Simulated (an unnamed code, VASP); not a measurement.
**Two plane-wave programs on PbO2**

File INCAR:

```
PREC = Accurate
ENCUT = 520
EDIFF = 1E-6
ISMEAR = 0
SIGMA = 0.1
LREAL = False
LASPH = True
NELM = 100
ALGO = Normal
ISIF = 2
LWAVE = False
LCHARG = True
GGA = PS
LELF = True
LVHAR = True
NBANDS = 35
```

The input KPOINTS:

```
Automatic mesh
0
Gamma
  12 12 16
```

Contents of POSCAR:

```
PbO2
1.0
    4.9981687344      0.0000000000      0.0000000000
    0.0000000000      4.9981687344      0.0000000000
    0.0000000000      0.0000000000      3.4118054259
Pb O
2 4
Direct
    0.0000000000      0.0000000000      0.0000000000
    0.5000000000      0.5000000000      0.5000000000
    0.3076319895      0.3076319895      0.0000000000
    0.1923680105      0.8076319895      0.5000000000
    0.8076319895      0.1923680105      0.5000000000
    0.6923680105      0.6923680105      0.0000000000
```

Input for the unnamed code:

```yaml
crystal:
  lattice:
    - [4.9981687344, 0.0, 0.0]
    - [0.0, 4.9981687344, 0.0]
    - [0.0, 0.0, 3.4118054259]
  atoms:
    - { symbol: Pb, position: [0.0, 0.0, 0.0] }
    - { symbol: Pb, position: [0.5, 0.5, 0.5] }
    - { symbol: O, position: [0.3076319895, 0.3076319895, 0.0] }
    - { symbol: O, position: [0.1923680105, 0.8076319895, 0.5] }
    - { symbol: O, position: [0.8076319895, 0.1923680105, 0.5] }
    - { symbol: O, position: [0.6923680105, 0.6923680105, 0.0] }
basis:
  ecutwfc: 420
kpoints:
  mp_grid: { grid: [12, 12, 16] }
hamiltonian:
  xc: pbesol
  pseudopotentials: { kind: paw, paw: { folder: soft_1 } }
scf:
  occupations: { method: gaussian, width: 0.1 }
output:
  forces: true
  stress: true
  eigenvalues: true
```

Alike in both runs: task single point; functional PBEsol; k mesh 12 × 12 × 16; occupations gaussian, width 0.1 eV; no spin polarisation.

```csv
,VASP,unnamed code
version,VASP 6.6.1,unnamed code
potentials or method,"VASP PAW PBE potentials, release 64 (Pb_d, O)","scalar-relativistic, plane waves, PAW"
plane-wave cutoff (eV),520,420
valence electrons in the cell,52,52
```

VASP gave:

| Property | Result |
| --- | --- |
| gap on the k mesh at the Fermi level (eV) | none |
| pressure (GPa) | 0.2 |
| traceless stress, the component that is largest in VASP (GPa) | 0.11 |
| rms of the force components (eV/Å) | 0.005 |

Question: What did the unnamed code give for the same quantities?

Answer: gap on the k mesh at the Fermi level (eV): none; pressure (GPa): 0.0; traceless stress, the component that is largest in VASP (GPa): 0.01; rms of the force components (eV/Å): 0.001.

VASP's potentials were made for PBE, not for PBEsol, and the unnamed code warns of the same on its side. Atom by atom the forces differ by 0.004 eV/Å (rms over components). A gap of «none» marks a metal or a gap that the smearing closes. With one functional, cell and mesh, what is left measures potentials, basis and numerics.

Neither program's run includes spin-orbit coupling.

Cost of the runs:

- unnamed code: 13 s of wall time on 4 threads of an Arm Neoverse V1, started by `dft run input.yaml --threads 4 --pin off --max-ram 10240MiB --backend cpu --events-out ev --progress --plain --runs-dir out`.

Each time is that of a single run on a shared host, so it is rough. A time includes anything else that the run computed. The unnamed code was a development build. These times show the scale of the cost.
